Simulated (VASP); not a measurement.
# PtSe2 in VASP: notebook, part 2 of 2

VASP 6.6.1.

## Step 5: Single point, PBE+D3(BJ)

This run uses another cell than the first one.

File INCAR:

```
SYSTEM = PtSe2
ALGO = Normal
DIPOL = 0.5 0.5 0.500
EDIFF = 1E-6
ENCUT = 400
GGA = PE
GGA_COMPAT = .False.
IDIPOL = 3
ISIF = 2
ISMEAR = 0
IVDW = 12
LASPH = .True.
LCHARG = .False.
LDIPOL = .True.
LREAL = .False.
LWAVE = .False.
NBANDS = 18
NELM = 120
NELMDL = -8
PREC = Accurate
SIGMA = 0.02
```

File KPOINTS:

```
k-points
0
Gamma
  9 9 1
  0 0 0
```

File POSCAR:

```
PtSe2
1.0
    3.8910000000      0.0000000000      0.0000000000
   -1.9455000000      3.3697048461      0.0000000000
    0.0000000000      0.0000000000     32.0000000000
Pt Se
1 2
Direct
    0.0000000000      0.0000000000      0.5000000000
    0.3333333333      0.6666666667      0.5414062500
    0.6666666667      0.3333333333      0.4585937500
```

Potentials or basis: VASP PAW PBE potentials, release 64 (Pt, Se).

On the command line:

```bash
> cat potpaw_PBE.64/Pt/POTCAR potpaw_PBE.64/Se/POTCAR > POTCAR
> mpirun -np 1 vasp_std > vasp.out
```

OUTCAR:

```text
SYSTEM = PtSe2
   EDIFF = 1E-6
   ENCUT = 400
   GGA = PE
   ISIF = 2
   ISMEAR = 0
   IVDW = 12
   LASPH = .True.
   LREAL = .False.
   NELM = 120
   NELMDL = -8
   PREC = Accurate
 IVDW          = 12

 ion  position               nearest neighbor table
   1  0.000  0.000  0.500-   2 2.61   3 2.61   2 2.61   3 2.61   3 2.61   2 2.61
   2  0.333  0.667  0.541-   1 2.61   1 2.61   1 2.61
   3  0.667  0.333  0.459-   1 2.61   1 2.61   1 2.61

  LATTYP: Found a hexagonal cell.
 ALAT       =     3.8910000000
 C/A-ratio  =     8.2241069134

[... 439 lines left out ...]
  FORCE on cell =-STRESS in cart. coord.  units (eV):
  Direction    XX          YY          ZZ          XY          YZ          ZX
  --------------------------------------------------------------------------------------
  -------------------------------------------------------------------------------------
  Total      -5.12075    -5.12075    -2.55810     0.00000    -0.00000     0.00000
  in kB     -19.55426   -19.55426    -9.76843     0.00000    -0.00000     0.00000
  external pressure =      -16.29 kB  Pullay stress =        0.00 kB

 VOLUME and BASIS-vectors are now :
 -----------------------------------------------------------------------------
  energy-cutoff  :      400.00
  volume of cell :      419.57
      direct lattice vectors                 reciprocal lattice vectors
     3.891000000  0.000000000  0.000000000     0.257003341  0.148380948  0.000000000
    -1.945500000  3.369704846  0.000000000     0.000000000  0.296761896  0.000000000
     0.000000000  0.000000000 32.000000000     0.000000000  0.000000000  0.031250000

 POSITION                                       TOTAL-FORCE (eV/Angst)
 -----------------------------------------------------------------------------------
      0.00000      0.00000     16.00000        -0.000000      0.000000      0.000000
     -0.00000      2.24647     17.32500        -0.000000     -0.000000     -0.955091
      1.94550      1.12323     14.67500         0.000000      0.000000      0.955091
 -----------------------------------------------------------------------------------
    total drift:                                0.000000     -0.000000      0.000000

  FREE ENERGIE OF THE ION-ELECTRON SYSTEM (eV)
  ---------------------------------------------------
  free  energy   TOTEN  =       -14.9229849493 eV

  energy  without entropy=      -14.9229849493  energy(sigma->0) =      -14.92298495

 vacuum level on the upper side and lower side of the slab         1.594         1.594
```

OSZICAR:

```text
N       E                     dE             d eps       ncg     rms          rms(c)
DAV:   1     0.162252354019E+03    0.16225E+03   -0.56518E+03   432   0.679E+02
DAV:   2     0.602732476078E+01   -0.15623E+03   -0.14716E+03   752   0.135E+02
DAV:   3    -0.146475818338E+02   -0.20675E+02   -0.20541E+02   558   0.640E+01
[... 16 lines left out ...]
DAV:  20    -0.141138795452E+02   -0.12510E-04   -0.21017E-07   442   0.134E-03    0.762E-04
DAV:  21    -0.141138842414E+02   -0.46962E-05   -0.99479E-08   458   0.140E-03    0.367E-04
DAV:  22    -0.141138862747E+02   -0.20333E-05   -0.21498E-08   462   0.522E-04    0.212E-04
DAV:  23    -0.141138873145E+02   -0.10398E-05   -0.16775E-08   436   0.440E-04    0.857E-05
DAV:  24    -0.141138874717E+02   -0.15725E-06   -0.63743E-10   484   0.117E-04
   1 F= -.14922985E+02 E0= -.14922985E+02  d E =-.282058E-21
```

Run time: 2 min. Hardware: 1 thread of Intel Xeon 8481C, shared host; peak memory 0.43 GiB.

Results:

```
Free energy                : -14.9230 eV
Largest force              : 0.955 eV/Å
Band gap on the k mesh     : 1.24 eV (least direct gap 1.27 eV)
Dispersion energy per atom : -0.270 eV
```

Forces in eV/Å, atoms in the order of the input:
```
Pt   0.000  0.000  0.000
Se   0.000  0.000 -0.955
Se   0.000  0.000  0.955
```

Levels at points of the mesh, in eV from the valence-band top:
```tsv
k point	band 7	band 8	band 9	band 10	band 11	band 12	band 13	band 14	band 15	band 16
(0.00, 0.00, 0.00)	-2.40	-1.08	-0.39	-0.06	-0.06	2.58	2.58	4.23	5.39	5.49
```

Caveat: spin-orbit coupling is left out, which moves the levels of the heavy elements.

## Step 6: Single point, PBE+D3(BJ)

This run uses another cell than the first one.

File INCAR:

```
SYSTEM = PtSe2
ALGO     = Normal         ! electronic algorithm
DIPOL    = 0.5 0.5 0.500
EDIFF    = 1E-6           ! SCF threshold, eV
ENCUT    = 400            ! plane-wave cutoff, eV
GGA      = PE             ! functional
GGA_COMPAT= .False.      
IDIPOL   = 3            
ISIF     = 2              ! what is computed and relaxed
ISMEAR   = 0              ! smearing method
IVDW     = 12             ! dispersion correction
LASPH    = .True.         ! aspherical terms in the spheres
LCHARG   = .True.         ! write CHGCAR
LDIPOL   = .True.       
LELF     = .True.         ! ELF
LREAL    = .False.        ! projectors in reciprocal space
LVACPOTAV= .True.       
LVHAR    = .True.       
LWAVE    = .False.        ! write WAVECAR
NBANDS   = 18             ! bands
NELM     = 120            ! most SCF steps
NELMDL   = -8           
PREC     = Accurate       ! precision mode
SIGMA    = 0.02           ! smearing width, eV
```

KPOINTS is that of step 5.

File POSCAR:

```
PtSe2
1.0
    3.8910000000      0.0000000000      0.0000000000
   -1.9455000000      3.3697048461      0.0000000000
    0.0000000000      0.0000000000     32.0000000000
Pt Se
1 2
Direct
    0.0000000000      0.0000000000      0.5000000000
    0.3333333333      0.6666666667      0.5423125000
    0.6666666667      0.3333333333      0.4576875000
```

Potentials or basis: VASP PAW PBE potentials, release 64 (Pt, Se).

On the command line:

```bash
> cat potpaw_PBE.64/Pt/POTCAR potpaw_PBE.64/Se/POTCAR > POTCAR
> mpirun -np 1 vasp_std > vasp.out
```

It took 2.8 min on 1 thread of Intel Xeon 8481C, shared host; peak memory 0.43 GiB.

It converged, with:

| Property | Result |
| --- | --- |
| Free energy | -14.8602 eV |
| Largest force | 1.205 eV/Å |
| Band gap on the k mesh | 1.25 eV (least direct gap 1.31 eV) |
| Dispersion energy per atom | -0.268 eV |
| Ionisation potential of the upper face | 5.82 eV |

Forces in eV/Å, atoms in the order of the input:
```
Pt   0.000  0.000  0.000
Se   0.000  0.000 -1.205
Se   0.000  0.000  1.205
```

Levels at points of the mesh, in eV from the valence-band top:
```
           k point  band 8  band 9  band 10  band 11  band 12  band 13  band 14  band 15
(0.00, 0.00, 0.00)   -1.09   -0.39     0.00     0.00     2.54     2.54     4.21     5.44
```

Caveat: spin-orbit coupling is left out, which moves the levels of the heavy elements.

## Step 7: Overview

```csv
cell,gap on the mesh (eV),largest force (eV/Å)
"a = 3.768, b = 3.768, c = 32.000 Å, angles 90.0, 90.0, 120.0°, 3 atoms, atomic positions A",1.35,0.61
"a = 3.830, b = 3.830, c = 32.000 Å, angles 90.0, 90.0, 120.0°, 3 atoms, atomic positions B",1.15,1.46
"a = 3.891, b = 3.891, c = 32.000 Å, angles 90.0, 90.0, 120.0°, 3 atoms, atomic positions C",1.22,0.70
"a = 3.891, b = 3.891, c = 32.000 Å, angles 90.0, 90.0, 120.0°, 3 atoms, atomic positions D",1.24,0.96
"a = 3.891, b = 3.891, c = 32.000 Å, angles 90.0, 90.0, 120.0°, 3 atoms, atomic positions E",1.25,1.20
```

Alike in all rows: task single point; level PBE+D3(BJ); potentials or basis VASP PAW PBE potentials, release 64 (Pt, Se); no spin polarisation; k mesh 9 × 9 × 1; cutoff (eV) 400; smearing gaussian 0.02 eV.

Caveats: spin-orbit coupling is left out, which moves the levels of the heavy elements.

Total energies depend on the potentials used, so only differences within one code and one set of settings carry meaning.
